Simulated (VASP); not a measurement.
**WS2F: single point with PBE+D3(BJ)**

The system is WS2F, a slab with vacuum.

```
W S F
1.0
     3.16868    0.00000    0.00000
    -1.58434    2.74415    0.00000
     0.00000    0.00000   20.18573
W S F
1 2 1
Direct
  0.00000 0.00000 0.27707
  0.33333 0.66667 0.35598
  0.66667 0.33333 0.19816
  0.11111 0.88889 0.46348
```

```json
{
  "Program": "VASP 6.6.1",
  "Task": "single point",
  "Functional": "PBE",
  "Dispersion": "D3(BJ)",
  "Potentials or basis": "VASP PAW PBE potentials, release 64 (W_sv, S, F)",
  "Cutoff": "520 eV",
  "k mesh": "9 × 9 × 1",
  "Occupations": "gaussian, width 0.1 eV",
  "Spin": "collinear spin",
  "Starting moments": "[0.0, 0.0, 0.0, 1.0] μB",
  "Dipole correction": "yes",
  "Further INCAR settings": "ALGO = Normal; EDIFF = 1e-06; NBANDS = 28; NELMDL = -8"
}
```

| Item | Value |
| --- | --- |
| Largest force | 1.154 eV/Å |
| Net moment | 0.08 μB per cell |
| Site moments | W +0.02; S +0.02, -0.00; F +0.04 μB |
| Valence electrons inside the program's atomic spheres | W 11.98; S 3.61, 3.71; F 5.85 |
| Dispersion energy per atom | -0.256 eV |

Forces in eV/Å, atoms in the order of the input:
```
W    0.114 -0.066  0.042
S   -0.272  0.157  0.978
S   -0.052  0.030  0.109
F    0.210 -0.121 -1.128
```

Levels at points of the mesh, in eV from the Fermi level:
Spin up:
| k point | band 14 | band 15 | band 16 | band 17 | band 18 | band 19 | band 20 | band 21 |
| --- | --- | --- | --- | --- | --- | --- | --- | --- |
| (0.00, 0.00, 0.00) | -0.57 | -0.26 | -0.19 | 0.04 | 0.07 | 0.23 | 3.70 | 3.74 |
Spin down:
```
           k point  band 14  band 15  band 16  band 17  band 18  band 19
(0.00, 0.00, 0.00)    -0.55    -0.28    -0.18    -0.15     0.03     0.49
```

Wall time 35 min on 1 thread of Intel Xeon 8259CL, with other jobs on the host, peak memory 0.49 GiB.

Caveat: spin-orbit coupling is left out, which moves the levels of the heavy elements.
